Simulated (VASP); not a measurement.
# H23NO10 in VASP: further runs

Runs on H23NO10. Level: PBE+D3(BJ). Tasks: single point.

Program: VASP 6.6.1. These are calculated values, not measurements. Logs are shortened: lines on timing, memory, paths and dates and some standing lists are left out, and cuts for length are marked.

### 1 The cell of the first run

The cell holds a disordered packing, 34 atoms: a = 6.973 Å, b = 6.973 Å, c = 6.973 Å, α = 90.00°, β = 90.00°, γ = 90.00°.

### 2 Single point, PBE+D3(BJ)

Contents of INCAR:

```
PREC = Accurate
ENCUT = 520
EDIFF = 1E-6
ISMEAR = -1
SIGMA = 0.02
LREAL = Auto
LASPH = True
NELM = 120
ALGO = Normal
ISIF = 2
LWAVE = False
LCHARG = False
GGA = PE
IVDW = 12
NBANDS = 67
GGA_COMPAT = False
```

Contents of KPOINTS:

```
regular mesh
0
Gamma
  1 1 1
```

Contents of POSCAR:

```
H23NO10
1.0
    6.9726830000      0.0000000000      0.0000000000
    0.0000000000      6.9726830000      0.0000000000
    0.0000000000      0.0000000000      6.9726830000
O H N
10 23 1
Direct
    0.4217028079      0.9429799117      0.3316227053
    0.3836399848      0.5911497769      0.1945735953
    1.0908139664      0.9602472965      0.5645602991
    0.6088760955      0.6291982584      0.5416853168
    0.8229830612      0.1378809276      0.3390947215
    0.2369532646      0.2535322486      0.7536697137
    0.5873779146      0.1071467038      0.7304648727
    0.6599611656      0.4684997152      0.9103956110
    1.0236805545      0.3994301763      0.0819483691
    1.0194497584      0.5644168823      0.6082163781
    0.5317321897      1.0297184025      0.3137816533
    0.4447068653      0.8269413653      0.2531019982
    0.4773915579      0.5243318820      0.1135000688
    0.2561137513      0.5301115797      0.1751406166
    0.9888446097      1.0312099374      0.4809482949
    1.2016177991      0.9319511585      0.4874307351
    0.5509357015      0.7549030983      0.5348873597
    0.5372680789      0.5639722902      0.4437459727
    0.8463600023      0.0389233241      0.2314460589
    0.8568007466      0.2666262040      0.2969445191
    0.1876895881      0.3617545785      0.6753497900
    0.1640114716      0.1447792765      0.6956576113
    0.4642402358      0.1759867758      0.7308090731
    0.6324681618      0.1292328936      0.6009021205
    0.6567486289      0.5301402631      0.7841171038
    0.6283090741      0.3298013118      0.8810668720
    0.8978896646      0.4267797633      0.0230183991
    1.0843028430      0.3192601757     -0.0218567229
    1.0645400056      0.7001322160      0.6017339380
    0.8855127933      0.5732656999      0.5923114531
    0.8935297933      0.7438026367      0.0539103814
    0.7703634311      0.9107541530     -0.0554019163
    0.9937638066      0.9377165146     -0.0217563311
    0.8738673478      0.8916366914      0.0468686157
```

Potentials or basis: VASP PAW PBE potentials, release 64 (O, H, N).

Run with:

```bash
> cat potpaw_PBE.64/O/POTCAR potpaw_PBE.64/H/POTCAR potpaw_PBE.64/N/POTCAR > POTCAR
> mpirun -np 1 vasp_gam > vasp.out
```

OUTCAR:

```text
PREC = Accurate
   ENCUT = 520
   EDIFF = 1E-6
   ISMEAR = -1
   LREAL = Auto
   LASPH = True
   NELM = 120
   ISIF = 2
   GGA = PE
   IVDW = 12
 IVDW          = 12

 ion  position               nearest neighbor table
   1  0.422  0.943  0.332-  11 0.98  12 0.99
   2  0.384  0.591  0.195-  13 0.98  14 1.00
   3  0.091  0.960  0.565-  16 0.96  15 1.04
   4  0.609  0.629  0.542-  18 0.96  17 0.97
   5  0.823  0.138  0.339-  20 0.97  19 1.03
   6  0.237  0.254  0.754-  21 0.99  22 1.00
   7  0.587  0.107  0.730-  24 0.97  23 0.98
   8  0.660  0.468  0.910-  25 0.98  26 1.01
   9  0.024  0.399  0.082-  27 0.99  28 1.01
  10  0.019  0.564  0.608-  30 0.94  29 1.00
  11  0.532  0.030  0.314-   1 0.98
  12  0.445  0.827  0.253-   1 0.99
  13  0.477  0.524  0.114-   2 0.98
  14  0.256  0.530  0.175-   2 1.00
  15  0.989  0.031  0.481-   3 1.04
  16  0.202  0.932  0.487-   3 0.96
[... 15 lines left out ...]
  32  0.770  0.911  0.945-  34 1.02
  33  0.994  0.938  0.978-  34 1.02
  34  0.874  0.892  0.047-  33 1.02  32 1.02  31 1.04

  LATTYP: Found a simple cubic cell.
 ALAT       =     6.9726830000

  Lattice vectors:

 A1 = (   6.9726830000,   0.0000000000,   0.0000000000)
 A2 = (   0.0000000000,   6.9726830000,   0.0000000000)
 A3 = (   0.0000000000,   0.0000000000,   6.9726830000)

Analysis of symmetry for initial positions (statically):
=====================================================================
 Subroutine PRICEL returns:
 Original cell was already a primitive cell.

 Routine SETGRP: Setting up the symmetry group for a
 simple cubic supercell.

 Subroutine GETGRP returns: Found  1 space group operations
 (whereof  1 operations were pure point group operations)
 out of a pool of 48 trial point group operations.

The static configuration has the point symmetry C_1 .

Analysis of symmetry for dynamics (positions and initial velocities):
=====================================================================
 Subroutine PRICEL returns:
 Original cell was already a primitive cell.

 Routine SETGRP: Setting up the symmetry group for a
 simple cubic supercell.

 Subroutine GETGRP returns: Found  1 space group operations
 (whereof  1 operations were pure point group operations)
 out of a pool of 48 trial point group operations.

The dynamic configuration has the point symmetry C_1 .

 Subroutine INISYM returns: Found  1 space group operations
 (whereof  1 operations are pure point group operations),
 and found     1 'primitive' translations

----------------------------------------------------------------------------------------

                                     Primitive cell

  volume of cell :     339.0001

  direct lattice vectors                    reciprocal lattice vectors
     6.972683000  0.000000000  0.000000000     0.143416817  0.000000000  0.000000000
     0.000000000  6.972683000  0.000000000     0.000000000  0.143416817  0.000000000
     0.000000000  0.000000000  6.972683000     0.000000000  0.000000000  0.143416817

  length of vectors
     6.972683000  6.972683000  6.972683000     0.143416817  0.143416817  0.143416817

  position of ions in fractional coordinates (direct lattice)
     0.421702808  0.942979912  0.331622705
     0.383639985  0.591149777  0.194573595
     0.090813966  0.960247297  0.564560299
     0.608876096  0.629198258  0.541685317
     0.822983061  0.137880928  0.339094721
     0.236953265  0.253532249  0.753669714
[... 26 lines left out ...]
     0.993763807  0.937716515  0.978243669
     0.873867348  0.891636691  0.046868616

  ion indices of the primitive-cell ions
   primitive index   ion index
                 1           1
                 2           2
                 3           3
                 4           4
                 5           5
                 6           6
[... 26 lines left out ...]
                33          33
                34          34

----------------------------------------------------------------------------------------

 KPOINTS: regular mesh

Automatic generation of k-mesh.
 Grid dimensions read from file:
 generate k-points for:    1    1    1

 Generating k-lattice:

  Cartesian coordinates                     Fractional coordinates (reciprocal lattice)
     0.143416817  0.000000000  0.000000000     1.000000000  0.000000000  0.000000000
     0.000000000  0.143416817  0.000000000     0.000000000  1.000000000  0.000000000
     0.000000000  0.000000000  0.143416817     0.000000000  0.000000000  1.000000000

  Length of vectors
     0.143416817  0.143416817  0.143416817

  Shift w.r.t. Gamma in fractional coordinates (k-lattice)
     0.000000000  0.000000000  0.000000000

 Subroutine IBZKPT returns following result:
 ===========================================

 Found      1 irreducible k-points:

 Following reciprocal coordinates:
            Coordinates               Weight
  0.000000  0.000000  0.000000      1.000000
   k-points           NKPTS =      1   k-points in BZ     NKDIM =      1   number of bands    NBANDS=     67
   number of dos      NEDOS =    301   number of ions     NIONS =     34
   total plane-waves  NPLWV = 157464
   dimension x,y,z NGX =    54 NGY =   54 NGZ =   54
   dimension x,y,z NGXF=   108 NGYF=  108 NGZF=  108
   ions per type =              10  23   1
   NGX,Y,Z   is equivalent  to a cutoff of  12.87, 12.87, 12.87 a.u.
   NGXF,Y,Z  is equivalent  to a cutoff of  25.75, 25.75, 25.75 a.u.
 SYSTEM =  unknown system
   PREC   = accura    normal or accurate (medium, high low for compatibility)
   ISTART =      0    job   : 0-new  1-cont  2-samecut
   ICHARG =      2    charge: 1-file 2-atom 10-const
   ISPIN  =      1    spin polarized calculation?
   LNONCOLLINEAR =      F non collinear calculations
   LSORBIT =      F    spin-orbit coupling
   LASPH  =      T    aspherical Exc in radial PAW
   ENCUT  =  520.0 eV  38.22 Ry    6.18 a.u.  12.96 12.96 12.96*2*pi/ulx,y,z
   NELM   =    120;   NELMIN=  2; NELMDL= -5     # of ELM steps
   EDIFF  = 0.1E-05   stopping-criterion for ELM
   LREAL  =      T    real-space projection
   EDIFFG = 0.1E-04   stopping-criterion for IOM
   NSW    =      0    number of steps for IOM
   IBRION =     -1    ionic relax: 0-MD 1-quasi-New 2-CG
   NFREE  =      0    steps in history (QN), initial steepest desc. (CG)
   ISIF   =      2    stress and relaxation
   ISYM   =      2    0-nonsym 1-usesym 2-fastsym
   POTIM  = 0.5000    time-step for ionic-motion
   TEBEG  =    0.0;   TEEND  =   0.0 temperature during run
   PSTRESS=    0.0 pullay stress
   NELECT =      88.0000    total number of electrons
   NUPDOWN=      -1.0000    fix difference up-down
   EMIN   =  10.00;   EMAX   =-10.00  energy-range for DOS
   EFERMI =   0.00;   METHOD = LEGACY
   ISMEAR =    -1;   SIGMA  =   0.02  broadening in eV -4-tet -1-fermi 0-gaus
   EFERMI_NEDOS =   21; number of points for ismear=-14 and -15
   IALGO  =     38    algorithm
   IMIX   =      4    mixing-type and parameters
     AMIX     =   0.40;   BMIX     =  1.00
     AMIX_MAG =   1.60;   BMIX_MAG =  1.00
  volume/ion in A,a.u.               =       9.97        67.28
  Fermi-wavevector in a.u.,A,eV,Ry     =   1.044325  1.973489 14.838723  1.090615
  Thomas-Fermi vector in A             =   2.179073
   LORBIT       =      0    0 simple, 1 ext, 2 COOP (PROOUT), +10 PAW based schemes
   GGA     = PE    functional components
   LHFCALC =     F    Hartree Fock is set to
   AEXX    =    0.0000 exact exchange contribution
   IVDW    =    12    specifies the selected vdW correction
   LEPSILON=     F    determine dielectric tensor
   LRPA    =     F    only Hartree local field effects (RPA)
 non-spin polarized calculation
  energy-cutoff  :      520.00
  volume of cell :      339.00
 maximum number of plane-waves:      4547
 NGX is ok and might be reduce to    50

 number of electron      88.0000001 magnetization

 Free energy of the ion-electron system (eV)
  ---------------------------------------------------
  ext. energy  EPLUGINS =         0.00000000
  ---------------------------------------------------
  free energy    TOTEN  =      -166.39236768 eV

  energy without entropy =     -166.39236768  energy(sigma->0) =     -166.39236768

 E-fermi :  -3.0370     XC(G=0):  -6.7595

 val. band max:       -3.5681572673   @ k =   0.0000   0.0000   0.0000
 cond. band min:       1.0771862494   @ k =   0.0000   0.0000   0.0000
 fundamental gap:      4.6453435166
 Fermi energy:        -3.0369579047

 k-point     1 :       0.0000    0.0000    0.0000
  band No.  band energies     occupation
      1     -22.7110      2.00000
      2     -22.3842      2.00000
      3     -22.1649      2.00000
      4     -22.0955      2.00000
      5     -21.9276      2.00000
      6     -21.8718      2.00000
[... 48 lines left out ...]
     55       6.3260      0.00000
     56       6.4986      0.00000
 [bands above 56 left out]

------------------------ aborting loop because EDIFF is reached ----------------------------------------

 Edisp (eV)   -1.14337

 E8    (eV) :    -0.2316

  FORCE on cell =-STRESS in cart. coord.  units (eV):
  Direction    XX          YY          ZZ          XY          YZ          ZX
  --------------------------------------------------------------------------------------
  -------------------------------------------------------------------------------------
  Total       0.41325    -1.64178    -0.49636     0.86609     0.56317    -0.76538
  in kB       1.95311    -7.75935    -2.34588     4.09330     2.66164    -3.61735
  external pressure =       -2.72 kB  Pullay stress =        0.00 kB

 VOLUME and BASIS-vectors are now :
 -----------------------------------------------------------------------------
  energy-cutoff  :      520.00
  volume of cell :      339.00
      direct lattice vectors                 reciprocal lattice vectors
     6.972683000  0.000000000  0.000000000     0.143416817  0.000000000  0.000000000
     0.000000000  6.972683000  0.000000000     0.000000000  0.143416817  0.000000000
     0.000000000  0.000000000  6.972683000     0.000000000  0.000000000  0.143416817

 POSITION                                       TOTAL-FORCE (eV/Angst)
 -----------------------------------------------------------------------------------
      2.94040      6.57510      2.31230         0.424711      0.226100      0.087308
      2.67500      4.12190      1.35670        -0.135619     -0.463860      0.292463
      0.63322      6.69550      3.93650        -1.892439      0.552999      0.240521
      4.24550      4.38720      3.77700         0.673692     -0.153236      0.732457
      5.73840      0.96140      2.36440        -0.534330     -0.557689      0.801558
      1.65220      1.76780      5.25510        -0.447500      0.502909     -0.051890
[... 26 lines left out ...]
      6.92920      6.53840      6.82098         0.449671      0.175946     -0.048722
      6.09320      6.21710      0.32680        -0.007396     -0.869404     -0.196174
 -----------------------------------------------------------------------------------
    total drift:                                0.002606      0.008855     -0.002029

  FREE ENERGIE OF THE ION-ELECTRON SYSTEM (eV)
  ---------------------------------------------------
  free  energy   TOTEN  =      -167.5357399782 eV

  energy  without entropy=     -167.5357399782  energy(sigma->0) =     -167.53573998
```

Wall time 66 s (1 thread of Intel Xeon (Emerald Rapids), shared host); peak memory 0.35 GiB.

Results:

```
Free energy                : -167.5357 eV
Pressure                   : -0.3 GPa
Largest force              : 2.211 eV/Å
Band gap on the k mesh     : 4.65 eV
Dispersion energy per atom : -0.034 eV
```

Forces in eV/Å, atoms in the order of the input:
```
O    0.425  0.226  0.087
O   -0.136 -0.464  0.292
O   -1.892  0.553  0.241
O    0.674 -0.153  0.732
O   -0.534 -0.558  0.802
O   -0.448  0.503 -0.052
O    0.486 -0.020  0.323
O   -0.098 -1.286  0.581
O    0.265 -0.652 -0.546
O    2.181  0.275  0.235
H   -0.225 -0.243  0.034
H   -0.376  0.075 -0.042
H   -0.152  0.090 -0.498
H    0.356  0.197 -0.130
H    1.004 -0.690  0.473
H    0.886  0.310 -0.957
H   -0.076  0.840  0.120
H   -0.532 -0.641 -0.771
H   -0.034  0.323 -0.307
H    0.496 -0.127 -0.418
H   -0.006  0.242  0.399
H    0.255 -0.465 -0.089
H   -0.940 -0.073  0.118
H    0.553 -0.084 -0.342
H   -0.318  0.189 -0.243
H    0.419  0.915 -0.093
H   -0.120  0.318 -0.117
H    0.061  0.605  0.551
H   -0.436 -0.472  0.029
H   -1.737  0.156 -0.388
H   -0.145  0.694  0.196
H   -0.298  0.112  0.027
H    0.450  0.176 -0.049
N   -0.007 -0.869 -0.196
```

Levels at points of the mesh, in eV from the valence-band top:
| k point | band 40 | band 41 | band 42 | band 43 | band 44 | band 45 | band 46 | band 47 | band 48 | band 49 |
| --- | --- | --- | --- | --- | --- | --- | --- | --- | --- | --- |
| (0.00, 0.00, 0.00) | -0.52 | -0.44 | -0.36 | -0.24 | 0.00 | 4.65 | 7.63 | 7.86 | 7.91 | 8.22 |

Caveat: the k points lie up to 0.90 Å⁻¹ apart; the atoms stand as in a frame of molecular dynamics.

### 3 Single point, PBE+D3(BJ)

INCAR is that of step 2.

Contents of KPOINTS:

```
Automatic mesh
0
Gamma
  1 1 1
```

Contents of POSCAR:

```
H23NO10
1.0
    6.9726830000      0.0000000000      0.0000000000
    0.0000000000      6.9726830000      0.0000000000
    0.0000000000      0.0000000000      6.9726830000
O H N
10 23 1
Direct
    0.3264310166      0.8943759526      0.3080019556
    0.4325881443      0.5490569412      0.1645994806
    1.0762428179      0.9274048455      0.5845526034
    0.5997978110      0.6893472713      0.5202014777
    0.8201434082      0.1706229869      0.3958017308
    0.2310444918      0.2502336618      0.7433293612
    0.6213246752      0.2028917706      0.7379655722
    0.7294179299      0.5167594741      0.9030670117
    1.0228200536      0.2513523130      0.0645805926
    1.0639806800      0.5462889966      0.4969536117
    0.3907534589      0.9758940712      0.2153260087
    0.3186721668      0.7675237781      0.2332531107
    0.5328221576      0.5357478606      0.0625584155
    0.3319382223      0.4568399280      0.1486085055
    0.9643059924      0.9730831016      0.5218651128
    1.1823282372      0.9117007040      0.4769756491
    0.5373254456      0.8083688876      0.4779078584
    0.5505341344      0.6009164621      0.4175150369
    0.7647558336      0.1026864408      0.2803081683
    0.9232457578      0.2444683058      0.3401416643
    0.1691457937      0.3497792743      0.6619833427
    0.1680271425      0.1275549168      0.6940513429
    0.4893525204      0.2425321788      0.7280554702
    0.6747904644      0.1814509565      0.6102242135
    0.7138428636      0.6035696733      0.7938694474
    0.7059692804      0.3924888024      0.8343703564
    0.9459773232      0.3655551242      0.0508699449
    1.1017853529      0.2543210411     -0.0582845943
    1.1001360595      0.6771281586      0.5395197229
    0.9284517882      0.5460165047      0.5172184079
    0.7704494812      0.8006530628      0.0763981383
    0.6596743320      0.9346187113     -0.0688257304
    0.8721463460      0.9994574542      0.0031551700
    0.7406331250      0.9412015432      0.0488334261
```

Potentials or basis: VASP PAW PBE potentials, release 64 (O, H, N).

Run with:

```bash
> cat potpaw_PBE.64/O/POTCAR potpaw_PBE.64/H/POTCAR potpaw_PBE.64/N/POTCAR > POTCAR
> mpirun -np 1 vasp_gam > vasp.out
```

Wall time 94 s (1 thread of Intel Xeon 8481C, shared host); peak memory 0.35 GiB.

It converged, with:

```yaml
Free_energy: -167.0576 eV
Pressure: 0.1 GPa
Largest_force: 3.054 eV/Å
Band_gap_on_the_k_mesh: 4.49 eV
Dispersion_energy_per_atom: -0.034 eV
```

Forces on the atoms (eV/Å):
```
O   -0.089 -1.279 -0.981
O    0.467  0.720  0.303
O    2.918 -0.887  0.153
O   -0.195 -0.582 -0.644
O   -0.973 -0.763 -0.233
O   -0.707 -0.310 -0.501
O    0.990 -0.348  0.433
O    0.015  0.306 -0.060
O    1.029 -0.055 -0.426
O    1.063 -0.357  0.030
H    0.103  0.480  0.045
H    0.406  0.776  0.804
H   -0.175 -0.179 -0.075
H   -0.458 -0.693 -0.305
H   -1.339  0.748 -0.994
H   -1.386  0.825  0.886
H    0.108 -0.108  0.156
H    0.390  0.430  0.663
H    0.241  0.085  0.292
H    0.515  0.252 -0.262
H    0.227  0.204  0.031
H    0.449  0.251  0.062
H   -1.210 -0.005 -0.297
H    0.114  0.196 -0.441
H   -0.074  0.398  0.055
H   -0.169 -0.574  0.202
H   -0.550  0.560 -0.173
H   -0.115 -0.058  0.614
H   -0.350 -0.231  0.135
H   -1.039  0.061  0.035
H    0.070 -0.135  0.309
H   -0.720  0.402 -0.942
H   -1.009 -0.101  0.390
N    1.454 -0.027  0.736
```

Stress tensor (GPa, compression positive):
```
 0.54 -0.29  0.76
-0.29  0.73 -1.00
 0.76 -1.00 -0.95
```

Levels at points of the mesh, in eV from the valence-band top:
```csv
k point,band 42,band 43,band 44,band 45,band 46,band 47
"(0.00, 0.00, 0.00)",-0.38,-0.33,0.00,4.49,7.26,7.62
```

Caveat: the k points lie up to 0.90 Å⁻¹ apart.
